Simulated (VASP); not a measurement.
# SnO (P1) in VASP: further runs, part 2 of 2

VASP 6.6.1. Earlier steps stand in the parts before.

## (3) Single point, LDA

This run uses another cell than the first one, of 19.99 Å³/atom.

File INCAR:

```
SYSTEM = SnO
  PREC = Accurate
  ENCUT = 600
  EDIFF = 1E-6
  ISMEAR = 0
  SIGMA = 0.01
  LREAL = .False.
  LASPH = .True.
  NELM = 120
  ALGO = Normal
  ISIF = 2
  LWAVE = .False.
  LCHARG = .False.
  GGA = CA
  NBANDS = 28
  GGA_COMPAT = .False.
```

File KPOINTS:

```
Automatic mesh
0
Gamma
  4 2 3
  0 0 0
```

File POSCAR:

```
SnO
1.0
    3.3493989879      0.0000000000      0.0000000000
    0.0000000000      5.6646273613      0.0000000000
    0.0000000000      0.0000000000      4.2149216230
Sn O
2 2
Direct
    0.9957000000      0.2248000000      0.5114100000
    0.5011400000      0.7638400000      0.0192900000
    0.0017100000      0.8917900000      0.7379200000
    0.4943800000      0.1090100000      0.2463000000
```

Potentials or basis: VASP PAW LDA potentials, release 64 (Sn_d, O).

Command:

```
cat potpaw_LDA.64/Sn_d/POTCAR potpaw_LDA.64/O/POTCAR > POTCAR
mpirun -np 1 vasp_std > vasp.out
```

OUTCAR:

```text
SYSTEM = SnO
   PREC = Accurate
   ENCUT = 600
   EDIFF = 1E-6
   ISMEAR = 0
   LREAL = .False.
   LASPH = .True.
   NELM = 120
   ISIF = 2
   GGA = CA

 ion  position               nearest neighbor table
   1  0.996  0.225  0.511-   4 2.11   3 2.11   4 2.12   2 3.72   2 3.74
   2  0.501  0.764  0.019-   3 2.17   4 2.18   3 2.18   1 3.72   1 3.74
   3  0.002  0.892  0.738-   1 2.11   2 2.17   2 2.18
   4  0.494  0.109  0.246-   1 2.11   1 2.12   2 2.18

  LATTYP: Found a simple orthorhombic cell.
 ALAT       =     3.3493989879
[... 622 lines left out ...]
  --------------------------------------------------------------------------------------
  -------------------------------------------------------------------------------------
  Total       -2.4841581     -2.0738026     -1.9038176      0.0921592      0.1741858     -0.0191851
  in kB      -49.7693634    -41.5480137    -38.1424157      1.8463817      3.4897596     -0.3843681
  external PRESSURE =     -43.1532642 kB  Pullay stress =       0.0000000 kB

 VOLUME and BASIS-vectors are now :
 -----------------------------------------------------------------------------
  energy-cutoff  :      600.00
  volume of cell :       79.97
      direct lattice vectors                 reciprocal lattice vectors
     3.349398988  0.000000000  0.000000000     0.298561027  0.000000000  0.000000000
     0.000000000  5.664627361  0.000000000     0.000000000  0.176534119  0.000000000
     0.000000000  0.000000000  4.214921623     0.000000000  0.000000000  0.237252336

 POSITION                                       TOTAL-FORCE (eV/Angst)
 -----------------------------------------------------------------------------------
      3.33500      1.27341      2.15555        -0.007520      0.013851      0.165478
      1.67852      4.32687      0.08131        -0.016707      0.739221     -0.326256
      0.00573      5.05166      3.11027        -0.057989     -0.151214      0.421172
      1.65588      0.61750      1.03814         0.082215     -0.601857     -0.260394
 -----------------------------------------------------------------------------------
    total drift:                                0.000301      0.000197      0.000235

  FREE ENERGIE OF THE ION-ELECTRON SYSTEM (eV)
  ---------------------------------------------------
  free  energy   TOTEN  =       -25.1979026608 eV

  energy  without entropy=      -25.1979026608  energy(sigma->0) =      -25.19790266
```

OSZICAR:

```text
N       E                     dE             d eps       ncg     rms          rms(c)
DAV:   1     0.450373147973E+03    0.45037E+03   -0.21672E+04   808   0.228E+03
DAV:   2     0.434342228089E+02   -0.40694E+03   -0.39083E+03   812   0.569E+02
DAV:   3    -0.254433416232E+02   -0.68878E+02   -0.67816E+02   872   0.195E+02
DAV:   4    -0.289801698769E+02   -0.35368E+01   -0.35179E+01   948   0.476E+01
DAV:   5    -0.290645650434E+02   -0.84395E-01   -0.84372E-01   844   0.788E+00    0.116E+01
DAV:   6    -0.253770554222E+02    0.36875E+01   -0.16788E+01  1272   0.487E+01    0.545E+00
DAV:   7    -0.252664233456E+02    0.11063E+00   -0.22285E+00   932   0.937E+00    0.256E+00
DAV:   8    -0.252127929990E+02    0.53630E-01   -0.39039E-01   932   0.422E+00    0.784E-01
DAV:   9    -0.251973260072E+02    0.15467E-01   -0.47498E-02  1280   0.228E+00    0.223E-01
DAV:  10    -0.251979061751E+02   -0.58017E-03   -0.62462E-03   884   0.655E-01    0.100E-01
DAV:  11    -0.251979390846E+02   -0.32909E-04   -0.35138E-04  1008   0.148E-01    0.496E-02
DAV:  12    -0.251979029307E+02    0.36154E-04   -0.24242E-04  1120   0.139E-01    0.167E-02
DAV:  13    -0.251979040117E+02   -0.10810E-05   -0.23492E-05   896   0.364E-02    0.140E-02
DAV:  14    -0.251979026500E+02    0.13617E-05   -0.69868E-06   968   0.271E-02    0.499E-03
DAV:  15    -0.251979026608E+02   -0.10780E-07   -0.97178E-07   432   0.974E-03
   1 F= -.25197903E+02 E0= -.25197903E+02  d E =-.773917E-28
```

It took 42 s on 1 thread of Intel Xeon 8481C, shared host; peak memory 0.19 GiB.

What came out:

- Free energy: -25.1979 eV
- Pressure: -4.3 GPa
- Largest force: 0.808 eV/Å
- Band gap on the k mesh: 1.61 eV (least direct gap 2.39 eV)

Forces on the atoms (eV/Å):
```
Sn  -0.008  0.014  0.165
Sn  -0.017  0.739 -0.326
O   -0.058 -0.151  0.421
O    0.082 -0.602 -0.260
```

Levels at points of the mesh, in eV from the valence-band top:
```tsv
k point	band 18	band 19	band 20	band 21	band 22	band 23
(0.00, 0.00, 0.00)	-2.74	-2.12	0.00	2.54	3.09	5.65
(0.50, 0.00, 0.00)	-2.63	-1.37	-1.15	2.32	2.79	5.31
(0.00, 0.50, 0.00)	-2.76	-1.67	-1.38	3.21	3.86	4.77
(0.50, 0.50, 0.00)	-2.71	-1.04	-0.81	1.72	2.00	6.07
```

Caveat: the k points lie up to 0.55 Å⁻¹ apart; spin-orbit coupling is left out, which moves the levels of the heavy elements. A k mesh can miss the band edges.

## (4) Single point, LDA

This run uses another cell than the first one, of 20.19 Å³/atom.

File INCAR:

```
SYSTEM = SnO
PREC = Accurate
ENCUT = 600
EDIFF = 1E-6
ISMEAR = 0
SIGMA = 0.01
LREAL = .FALSE.
LASPH = .TRUE.
NELM = 120
ALGO = Normal
ISIF = 2
LWAVE = .FALSE.
LCHARG = .FALSE.
GGA = CA
NBANDS = 28
GGA_COMPAT = .FALSE.
```

File KPOINTS:

```
regular mesh
0
G
  4 2 3
  0 0 0
```

File POSCAR:

```
SnO
1.0
    3.3605823730      0.0000000000      0.0000000000
    0.0000000000      5.6835411156      0.0000000000
    0.0000000000      0.0000000000      4.2289949214
Sn O
2 2
Direct
    0.9957000000      0.2248000000      0.5114100000
    0.5011400000      0.7638400000      0.0192900000
    0.0017100000      0.8917900000      0.7379200000
    0.4943800000      0.1090100000      0.2463000000
```

Command:

```
cat potpaw_LDA.64/Sn_d/POTCAR potpaw_LDA.64/O/POTCAR > POTCAR
mpirun -np 1 vasp_std > vasp.out
```

It took 38 s on 1 thread of AMD EPYC (Zen 3), shared host; peak memory 0.16 GiB.

Results (log left out):

| Item | Value |
| --- | --- |
| Free energy | -25.1755 eV |
| Pressure | -5.0 GPa |
| Largest force | 0.934 eV/Å |
| Band gap on the k mesh | 1.62 eV (least direct gap 2.39 eV) |

Forces on the atoms (eV/Å):
```
Sn  -0.006 -0.126  0.120
Sn  -0.017  0.860 -0.364
O   -0.057 -0.135  0.452
O    0.081 -0.599 -0.208
```

Stress tensor (GPa, compression positive):
```
-5.76  0.19 -0.04
 0.19 -4.86  0.36
-0.04  0.36 -4.37
```

Levels at points of the mesh, in eV from the valence-band top:
| k point | band 16 | band 17 | band 18 | band 19 | band 20 | band 21 | band 22 | band 23 | band 24 | band 25 |
| --- | --- | --- | --- | --- | --- | --- | --- | --- | --- | --- |
| (0.00, 0.00, 0.00) | -3.90 | -3.51 | -2.68 | -2.06 | 0.00 | 2.54 | 3.07 | 5.63 | 5.92 | 7.72 |
| (0.50, 0.00, 0.00) | -4.49 | -2.63 | -2.57 | -1.36 | -1.13 | 2.32 | 2.79 | 5.27 | 5.58 | 6.24 |
| (0.00, 0.50, 0.00) | -4.05 | -3.87 | -2.71 | -1.63 | -1.34 | 3.21 | 3.84 | 4.74 | 4.90 | 6.79 |
| (0.50, 0.50, 0.00) | -4.35 | -2.69 | -2.65 | -1.03 | -0.80 | 1.71 | 1.99 | 6.03 | 6.34 | 6.92 |

Caveat: the k points lie up to 0.55 Å⁻¹ apart; spin-orbit coupling is left out, which moves the levels of the heavy elements. A k mesh can miss the band edges.

## (5) Summary

| cell | gap on the mesh (eV) | pressure (GPa) | largest force (eV/Å) |
| --- | --- | --- | --- |
| a = 3.355, b = 5.674, c = 4.222 Å, 4 atoms, atomic positions A | 1.61 | -4.7 | 0.87 |
| a = 3.349, b = 5.665, c = 4.215 Å, 4 atoms, atomic positions B | 1.61 | -4.3 | 0.81 |
| a = 3.361, b = 5.684, c = 4.229 Å, 4 atoms, atomic positions B | 1.62 | -5.0 | 0.93 |

Alike in all rows: task single point; level LDA; potentials or basis VASP PAW LDA potentials, release 64 (Sn_d, O); no spin polarisation; k mesh 4 × 2 × 3; cutoff (eV) 600; smearing gaussian 0.01 eV.

Caveats: all runs use coarse meshes; spin-orbit coupling is left out, which moves the levels of the heavy elements.

Total energies depend on the potentials used, so only differences within one code and one set of settings carry meaning.
